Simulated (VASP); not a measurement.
A run of VASP 6.6.1 is set up as follows.

The input INCAR:

```
PREC = Accurate
ENCUT = 600
EDIFF = 1E-6
ISMEAR = 0
SIGMA = 0.05
LREAL = False
LASPH = True
NELM = 120
ALGO = Normal
ISIF = 2
LWAVE = False
LCHARG = True
GGA = PS
IVDW = 12
LELF = True
LVHAR = True
NBANDS = 28
GGA_COMPAT = False
```

Contents of KPOINTS:

```
Automatic mesh
0
Gamma
  8 6 6
```

Contents of POSCAR:

```
SnO
1.0
    3.3550050000      0.0000000000      0.0000000000
    0.0000000000      5.6741040000      0.0000000000
    0.0000000000      0.0000000000      4.2219700000
Sn O
2 2
Direct
    0.0000000000      0.2319090000      0.5131440000
    0.5000000000      0.7680910000      0.0131440000
    0.0000000000      0.8912500000      0.8789707526
    0.5000000000      0.1087500000      0.2368570000
```

Potentials or basis: VASP PAW PBE potentials, release 64 (Sn_d, O).

Launch:

```console
$ cat potpaw_PBE.64/Sn_d/POTCAR potpaw_PBE.64/O/POTCAR > POTCAR
$ mpirun -np 1 vasp_std > vasp.out
```

Q: Predict the largest force.

A: 4.916 eV/Å.

Q: Predict the pressure.

A: 5.2 GPa.

Q: What does it give for the band gap on the k mesh?

A: 1.03 eV (least direct gap 1.80 eV).

Forces in eV/Å, atoms in the order of the input:
```
Sn   0.000  0.009 -0.030
Sn   0.000 -2.903  2.842
O    0.000  2.923 -3.952
O    0.000 -0.029  1.139
```

Caveat: the cell differs from its parent crystal (atom 3 (O) moved by (+0.000, +0.600) A along [1 1 0] and z); the stress differs along the axes, from -1 to 15 GPa; the PAW data sets were made with another functional, which shifts forces and pressure a little; spin-orbit coupling is left out, which moves the levels of the heavy elements. A k mesh can miss the band edges.

Run time: the PBEsol+D3(BJ) single point behind this (4 atoms in its input) took 4 min of wall time on one MPI rank of virtual AMD Turin. The host was shared with other jobs.
